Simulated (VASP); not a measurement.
# Si (P1) in VASP: further runs

Runs on Si. Level: PBEsol. Tasks: single point.

Program: VASP 6.6.1. These are calculated values, not measurements. Logs are shortened: lines on timing, memory, paths and dates and some standing lists are left out, and cuts for length are marked.

### 1 The cell of the first run

The typed cell holds 16 atoms: a = 7.699 Å, b = 7.699 Å, c = 7.699 Å, α = 60.00°, β = 60.00°, γ = 60.00°.

### 2 Single point, PBEsol

Contents of INCAR:

```
  PREC = Accurate
  ENCUT = 520
  EDIFF = 1E-7
  ISMEAR = -1
  SIGMA = 0.026
  LREAL = Auto
  LASPH = True
  NELM = 80
  ALGO = Normal
  ISIF = 2
  LWAVE = False
  LCHARG = False
  GGA = PS
  NBANDS = 46
```

Contents of KPOINTS:

```
Automatic mesh
0
Gamma
  2 2 2
```

Contents of POSCAR:

```
Si
1.0
    0.0000000000      5.4442394761      5.4442394761
    5.4442394761      0.0000000000      5.4442394761
    5.4442394761      5.4442394761      0.0000000000
Si
16
Direct
    0.1401792672      0.1426629933      0.1019858701
   -0.0010625910      0.0042690995      0.0086671426
    0.1253017989      0.1184819299      0.6304088964
    0.0100172853      0.0066653020      0.4847708319
    0.1115487301      0.6320269369      0.1264810270
   -0.0068675341      0.5144383366     -0.0133477780
    0.1232599159      0.6355366099      0.6133340597
   -0.0021204982      0.4897777755      0.5035942140
    0.6227531898      0.1304629422      0.1328101938
    0.5130960922      0.0071934749     -0.0114155522
    0.6342898793      0.1127733272      0.6151612204
    0.5055567471     -0.0221738960      0.5076534587
    0.6153489417      0.6289695769      0.1364341160
    0.4857622468      0.5033867470      0.0179936978
    0.6265233216      0.6039425735      0.6385775305
    0.4964135049      0.4915862007      0.5068908177
```

Potentials or basis: VASP PAW PBE potentials, release 64 (Si).

Started as:

```bash
$ cat potpaw_PBE.64/Si/POTCAR > POTCAR
$ mpirun -np 1 vasp_std > vasp.out
```

OUTCAR:

```text
PREC = Accurate
   ENCUT = 520
   EDIFF = 1E-7
   ISMEAR = -1
   LREAL = Auto
   LASPH = True
   NELM = 80
   ISIF = 2
   GGA = PS

 ion  position               nearest neighbor table
   1  0.140  0.143  0.102-   6 2.34  10 2.35   2 2.35   4 2.41
   2  0.999  0.004  0.009-   5 2.34   1 2.35   9 2.36   3 2.38
   3  0.125  0.118  0.630-   8 2.33   4 2.35   2 2.38  12 2.39
   4  0.010  0.007  0.485-   7 2.33   3 2.35  11 2.37   1 2.41
   5  0.112  0.632  0.126-   2 2.34  14 2.36   6 2.36   8 2.37
   6  0.993  0.514  0.987-   1 2.34   7 2.35   5 2.36  13 2.38
[... 8 lines left out ...]
  15  0.627  0.604  0.639-   8 2.34  12 2.35  16 2.35  14 2.39
  16  0.496  0.492  0.507-  13 2.33   7 2.35  15 2.35  11 2.38

  LATTYP: Found a face centered cubic cell.
 ALAT       =    10.8884789522

  Lattice vectors:

 A1 = (   0.0000000000,   5.4442394761,   5.4442394761)
 A2 = (   5.4442394761,   0.0000000000,   5.4442394761)
 A3 = (   5.4442394761,   5.4442394761,   0.0000000000)

Analysis of symmetry for initial positions (statically):
=====================================================================
 Subroutine PRICEL returns:
 Original cell was already a primitive cell.

 Routine SETGRP: Setting up the symmetry group for a
 face centered cubic supercell.

 Subroutine GETGRP returns: Found  1 space group operations
 (whereof  1 operations were pure point group operations)
 out of a pool of 48 trial point group operations.

The static configuration has the point symmetry C_1 .

Analysis of symmetry for dynamics (positions and initial velocities):
=====================================================================
 Subroutine PRICEL returns:
 Original cell was already a primitive cell.

 Routine SETGRP: Setting up the symmetry group for a
 face centered cubic supercell.

 Subroutine GETGRP returns: Found  1 space group operations
 (whereof  1 operations were pure point group operations)
 out of a pool of 48 trial point group operations.

The dynamic configuration has the point symmetry C_1 .

 Subroutine INISYM returns: Found  1 space group operations
 (whereof  1 operations are pure point group operations),
 and found     1 'primitive' translations

----------------------------------------------------------------------------------------

                                     Primitive cell

  volume of cell :     322.7317

  direct lattice vectors                    reciprocal lattice vectors
     0.000000000  5.444239476  5.444239476    -0.091840192  0.091840192  0.091840192
     5.444239476  0.000000000  5.444239476     0.091840192 -0.091840192  0.091840192
     5.444239476  5.444239476  0.000000000     0.091840192  0.091840192 -0.091840192

  length of vectors
     7.699317304  7.699317304  7.699317304     0.159071879  0.159071879  0.159071879

  position of ions in fractional coordinates (direct lattice)
     0.140179267  0.142662993  0.101985870
     0.998937409  0.004269100  0.008667143
     0.125301799  0.118481930  0.630408896
     0.010017285  0.006665302  0.484770832
     0.111548730  0.632026937  0.126481027
     0.993132466  0.514438337  0.986652222
[... 8 lines left out ...]
     0.626523322  0.603942573  0.638577531
     0.496413505  0.491586201  0.506890818

  ion indices of the primitive-cell ions
   primitive index   ion index
                 1           1
                 2           2
                 3           3
                 4           4
                 5           5
                 6           6
[... 8 lines left out ...]
                15          15
                16          16

----------------------------------------------------------------------------------------

 KPOINTS: Automatic mesh

Automatic generation of k-mesh.
 Grid dimensions read from file:
 generate k-points for:    2    2    2

 Generating k-lattice:

  Cartesian coordinates                     Fractional coordinates (reciprocal lattice)
    -0.045920096  0.045920096  0.045920096     0.500000000  0.000000000  0.000000000
     0.045920096 -0.045920096  0.045920096     0.000000000  0.500000000  0.000000000
     0.045920096  0.045920096 -0.045920096     0.000000000  0.000000000  0.500000000

  Length of vectors
     0.079535940  0.079535940  0.079535940

  Shift w.r.t. Gamma in fractional coordinates (k-lattice)
     0.000000000  0.000000000  0.000000000

 Subroutine IBZKPT returns following result:
 ===========================================

 Found      8 irreducible k-points:

 Following reciprocal coordinates:
            Coordinates               Weight
  0.000000  0.000000  0.000000      1.000000
  0.500000  0.000000  0.000000      1.000000
  0.000000  0.500000  0.000000      1.000000
  0.000000  0.000000  0.500000      1.000000
  0.500000  0.500000  0.500000      1.000000
  0.500000  0.500000  0.000000      1.000000
  0.000000  0.500000  0.500000      1.000000
  0.500000  0.000000  0.500000      1.000000
   k-points           NKPTS =      8   k-points in BZ     NKDIM =      8   number of bands    NBANDS=     46
   number of dos      NEDOS =    301   number of ions     NIONS =     16
   total plane-waves  NPLWV = 216000
   dimension x,y,z NGX =    60 NGY =   60 NGZ =   60
   dimension x,y,z NGXF=   120 NGYF=  120 NGZF=  120
   ions per type =              16
   NGX,Y,Z   is equivalent  to a cutoff of  12.96, 12.96, 12.96 a.u.
   NGXF,Y,Z  is equivalent  to a cutoff of  25.91, 25.91, 25.91 a.u.
 SYSTEM =  unknown system
   PREC   = accura    normal or accurate (medium, high low for compatibility)
   ISTART =      0    job   : 0-new  1-cont  2-samecut
   ICHARG =      2    charge: 1-file 2-atom 10-const
   ISPIN  =      1    spin polarized calculation?
   LNONCOLLINEAR =      F non collinear calculations
   LSORBIT =      F    spin-orbit coupling
   LASPH  =      T    aspherical Exc in radial PAW
   ENCUT  =  520.0 eV  38.22 Ry    6.18 a.u.  14.32 14.32 14.32*2*pi/ulx,y,z
   NELM   =     80;   NELMIN=  2; NELMDL= -5     # of ELM steps
   EDIFF  = 0.1E-06   stopping-criterion for ELM
   LREAL  =      T    real-space projection
   EDIFFG = 0.1E-05   stopping-criterion for IOM
   NSW    =      0    number of steps for IOM
   IBRION =     -1    ionic relax: 0-MD 1-quasi-New 2-CG
   NFREE  =      0    steps in history (QN), initial steepest desc. (CG)
   ISIF   =      2    stress and relaxation
   ISYM   =      2    0-nonsym 1-usesym 2-fastsym
   POTIM  = 0.5000    time-step for ionic-motion
   TEBEG  =    0.0;   TEEND  =   0.0 temperature during run
   PSTRESS=    0.0 pullay stress
   NELECT =      64.0000    total number of electrons
   NUPDOWN=      -1.0000    fix difference up-down
   EMIN   =  10.00;   EMAX   =-10.00  energy-range for DOS
   EFERMI =   0.00;   METHOD = LEGACY
   ISMEAR =    -1;   SIGMA  =   0.03  broadening in eV -4-tet -1-fermi 0-gaus
   EFERMI_NEDOS =   21; number of points for ismear=-14 and -15
   IALGO  =     38    algorithm
   IMIX   =      4    mixing-type and parameters
     AMIX     =   0.40;   BMIX     =  1.00
     AMIX_MAG =   1.60;   BMIX_MAG =  1.00
  volume/ion in A,a.u.               =      20.17       136.12
  Fermi-wavevector in a.u.,A,eV,Ry     =   0.954672  1.804069 12.400336  0.911399
  Thomas-Fermi vector in A             =   2.083440
   LORBIT       =      0    0 simple, 1 ext, 2 COOP (PROOUT), +10 PAW based schemes
   GGA     = PS    functional components
   LHFCALC =     F    Hartree Fock is set to
   AEXX    =    0.0000 exact exchange contribution
   IVDW    =     0    specifies the selected vdW correction
   LEPSILON=     F    determine dielectric tensor
   LRPA    =     F    only Hartree local field effects (RPA)
 non-spin polarized calculation
  energy-cutoff  :      520.00
  volume of cell :      322.73
 maximum number of plane-waves:      8694
 NGX is ok and might be reduce to    60

 number of electron      64.0000000 magnetization

 Free energy of the ion-electron system (eV)
  ---------------------------------------------------
  ext. energy  EPLUGINS =         0.00000000
  ---------------------------------------------------
  free energy    TOTEN  =       -90.20978682 eV

  energy without entropy =      -90.20977613  energy(sigma->0) =      -90.20978148

 E-fermi :   6.0385     XC(G=0):  -9.5103

 val. band max:        5.7859526689   @ k =   0.0000   0.0000   0.0000
 cond. band min:       6.3058247362   @ k =   0.0000   0.0000   0.0000
 fundamental gap:      0.5198720673
 Fermi energy:         6.0384526427

 k-point     1 :       0.0000    0.0000    0.0000
  band No.  band energies     occupation
      1      -6.1881      2.00000
      2      -3.8709      2.00000
      3      -3.8532      2.00000
      4      -3.8429      2.00000
      5      -3.8317      2.00000
      6      -2.1472      2.00000
[... 36 lines left out ...]
     43       8.2363      0.00000
     44       8.2595      0.00000

 k-point     2 :       0.5000    0.0000    0.0000
  band No.  band energies     occupation
      1      -5.3938      2.00000
      2      -5.3852      2.00000
      3      -3.5342      2.00000
      4      -3.5152      2.00000
      5      -3.4736      2.00000
      6      -3.4569      2.00000
[... 36 lines left out ...]
     43       9.2547      0.00000
     44       9.3215      0.00000

 k-point     3 :       0.0000    0.5000    0.0000
  band No.  band energies     occupation
      1      -5.4024      2.00000
      2      -5.3707      2.00000
      3      -3.5384      2.00000
      4      -3.5234      2.00000
      5      -3.4889      2.00000
      6      -3.4510      2.00000
[... 224 lines left out ...]
     43       9.9089      0.00000
     44       9.9581      0.00000

 k-point     8 :       0.5000    0.0000    0.5000
  band No.  band energies     occupation
      1      -5.1169      2.00000
      2      -5.0986      2.00000
      3      -4.1847      2.00000
      4      -4.1577      2.00000
      5      -4.1272      2.00000
      6      -4.1051      2.00000
[... 36 lines left out ...]
     43       9.9207      0.00000
     44       9.9381      0.00000
 [bands above 44 left out]

------------------------ aborting loop because EDIFF is reached ----------------------------------------

  FORCE on cell =-STRESS in cart. coord.  units (eV):
  Direction    XX          YY          ZZ          XY          YZ          ZX
  --------------------------------------------------------------------------------------
  -------------------------------------------------------------------------------------
  Total       -0.1647647     -0.0333413     -0.2824603     -0.4801016      0.0566299      0.5628741
  in kB       -0.8179617     -0.1655203     -1.4022529     -2.3834282      0.2811349      2.7943460
  external PRESSURE =      -0.7952450 kB  Pullay stress =       0.0000000 kB

 VOLUME and BASIS-vectors are now :
 -----------------------------------------------------------------------------
  energy-cutoff  :      520.00
  volume of cell :      322.73
      direct lattice vectors                 reciprocal lattice vectors
     0.000000000  5.444239476  5.444239476    -0.091840192  0.091840192  0.091840192
     5.444239476  0.000000000  5.444239476     0.091840192 -0.091840192  0.091840192
     5.444239476  5.444239476  0.000000000     0.091840192  0.091840192 -0.091840192

 POSITION                                       TOTAL-FORCE (eV/Angst)
 -----------------------------------------------------------------------------------
      1.33193      1.31841      1.53986         0.227013      0.301724     -0.530663
      0.07043      5.48564      5.46170        -0.104178     -0.343169      0.161597
      4.07714      4.11427      1.32722        -0.133367      0.380972     -0.017311
      2.67550      2.69374      0.09082        -0.052874     -0.359322      0.172472
      4.12950      1.29589      4.04820        -0.050568      0.210366     -0.156086
      8.17230     10.77842      8.20758         0.269504      0.060682     -0.056193
[... 8 lines left out ...]
      6.76458      6.88751      6.69895         0.315317      0.007758     -0.143720
      5.43595      5.46223      5.37891        -0.068830      0.218815     -0.139892
 -----------------------------------------------------------------------------------
    total drift:                                0.002688      0.000240      0.001655

  FREE ENERGIE OF THE ION-ELECTRON SYSTEM (eV)
  ---------------------------------------------------
  free  energy   TOTEN  =       -90.2097868225 eV

  energy  without entropy=      -90.2097761280  energy(sigma->0) =      -90.20978148
```

Wall time 1.8 min (1 thread of Intel Xeon 6975P-C (Granite Rapids), shared host); peak memory 0.46 GiB.

What came out:

| Quantity | Value |
| --- | --- |
| Free energy | -90.2098 eV |
| Pressure | -0.1 GPa |
| Largest force | 0.651 eV/Å |
| Band gap on the k mesh | 0.52 eV |

Forces on the atoms (eV/Å):
```
Si   0.227  0.302 -0.531
Si  -0.104 -0.343  0.162
Si  -0.133  0.381 -0.017
Si  -0.053 -0.359  0.172
Si  -0.051  0.210 -0.156
Si   0.270  0.061 -0.056
Si  -0.286 -0.053 -0.357
Si   0.145  0.025  0.513
Si  -0.228  0.069 -0.160
Si   0.002  0.217 -0.167
Si   0.295  0.070  0.300
Si   0.154 -0.417 -0.056
Si  -0.199 -0.183  0.452
Si  -0.286 -0.206  0.185
Si   0.315  0.008 -0.144
Si  -0.069  0.219 -0.140
```

Levels at points of the mesh, in eV from the valence-band top:
```csv
k point,band 30,band 31,band 32,band 33,band 34,band 35
"(0.00, 0.00, 0.00)",-0.09,-0.05,0.00,0.52,0.54,0.55
"(0.50, 0.00, 0.00)",-0.82,-0.77,-0.69,1.25,1.28,1.32
"(0.00, 0.50, 0.00)",-0.79,-0.76,-0.70,1.20,1.29,1.34
"(0.00, 0.00, 0.50)",-0.83,-0.75,-0.74,1.22,1.24,1.30
"(0.50, 0.50, 0.50)",-0.82,-0.76,-0.69,1.28,1.30,1.34
"(0.50, 0.50, 0.00)",-1.34,-1.32,-1.32,0.98,0.98,2.25
"(0.00, 0.50, 0.50)",-1.36,-1.32,-1.31,0.99,1.01,2.26
"(0.50, 0.00, 0.50)",-1.33,-1.33,-1.30,0.98,1.01,2.24
```

Caveat: the k points lie up to 0.50 Å⁻¹ apart; the PAW data sets were made with another functional, which shifts forces and pressure a little. A k mesh can miss the band edges.

### 3 Single point, PBEsol

Contents of INCAR:

```
PREC = Accurate
ENCUT = 520
EDIFF = 1E-6
ISMEAR = -1
SIGMA = 0.026
LREAL = Auto
LASPH = T
NELM = 80
ALGO = Normal
ISIF = 2
LWAVE = F
LCHARG = T
GGA = PS
LELF = T
LVHAR = T
NBANDS = 46
```

Contents of KPOINTS:

```
regular mesh
0
Gamma
  2 2 2
```

Contents of POSCAR:

```
Si
1.0
    0.0000000000      5.4442394761      5.4442394761
    5.4442394761      0.0000000000      5.4442394761
    5.4442394761      5.4442394761      0.0000000000
Si
16
Direct
    0.1439326840      0.1440348103      0.0955509034
   -0.0011199911      0.0083219153      0.0053714573
    0.1168383578      0.1125229709      0.6374425694
    0.0125211244      0.0102399978      0.4856709576
    0.1100047128      0.6371178225      0.1252516542
   -0.0084056736      0.5198205392     -0.0177384739
    0.1200618567      0.6413118885      0.6110997715
   -0.0075331918      0.4870677551      0.5058586258
    0.6270673829      0.1357212524      0.1277825862
    0.5174313166      0.0113395085     -0.0204000945
    0.6405111339      0.1064420481      0.6197929049
    0.5061029207     -0.0266394417      0.5102307700
    0.6106312029      0.6309242117      0.1341209370
    0.4844893417      0.5018026874      0.0238558573
    0.6300495258      0.5922225711      0.6472179476
    0.4974170427      0.4877497604      0.5088913726
```

Potentials or basis: VASP PAW PBE potentials, release 64 (Si).

Started as:

```bash
$ cat potpaw_PBE.64/Si/POTCAR > POTCAR
$ mpirun -np 1 vasp_std > vasp.out
```

Wall time 1.7 min (1 thread of Intel Xeon 6975P-C (Granite Rapids), shared host); peak memory 0.46 GiB.

Results (log left out):

```yaml
Free_energy: -89.8799 eV
Pressure: 0.0 GPa
Largest_force: 1.432 eV/Å
Band_gap_on_the_k_mesh: 0.40 eV
```

Forces on the atoms (eV/Å):
```
Si   0.628  0.306 -0.320
Si   0.063  0.030 -0.061
Si  -0.091  0.723  1.233
Si  -0.809 -0.959 -0.118
Si  -0.148  0.231 -0.541
Si   0.316  0.221 -0.240
Si  -0.709  0.125 -0.467
Si  -0.080  0.428  1.024
Si  -0.179  0.300 -0.992
Si   0.587  0.848 -0.635
Si  -0.172 -0.918  0.469
Si   0.087 -0.348 -0.048
Si   0.155  0.395  0.831
Si  -0.326 -0.648  0.120
Si   0.702 -0.786 -0.108
Si  -0.024  0.051 -0.147
```

Stress tensor (GPa, compression positive):
```
 0.24  0.17  0.07
 0.17  0.08  0.24
 0.07  0.24 -0.21
```

Levels at points of the mesh, in eV from the valence-band top:
```csv
k point,band 28,band 29,band 30,band 31,band 32,band 33,band 34,band 35,band 36,band 37
"(0.00, 0.00, 0.00)",-1.08,-1.04,-0.09,-0.04,0.00,0.40,0.48,0.55,0.60,0.64
"(0.50, 0.00, 0.00)",-2.12,-0.88,-0.80,-0.74,-0.68,1.20,1.23,1.29,1.36,1.44
"(0.00, 0.50, 0.00)",-2.07,-0.85,-0.79,-0.73,-0.69,1.17,1.26,1.35,1.39,1.47
"(0.00, 0.00, 0.50)",-2.08,-0.87,-0.81,-0.77,-0.63,1.12,1.18,1.33,1.40,1.42
"(0.50, 0.50, 0.50)",-2.15,-0.86,-0.84,-0.70,-0.66,1.15,1.22,1.34,1.41,1.49
"(0.50, 0.50, 0.00)",-1.80,-1.48,-1.38,-1.24,-1.20,0.93,1.01,2.18,2.20,2.34
"(0.00, 0.50, 0.50)",-1.83,-1.43,-1.33,-1.27,-1.21,0.96,1.03,2.19,2.25,2.28
"(0.50, 0.00, 0.50)",-1.81,-1.44,-1.35,-1.29,-1.19,0.97,1.03,2.20,2.22,2.31
```

Caveat: the k points lie up to 0.50 Å⁻¹ apart; the PAW data sets were made with another functional, which shifts forces and pressure a little.
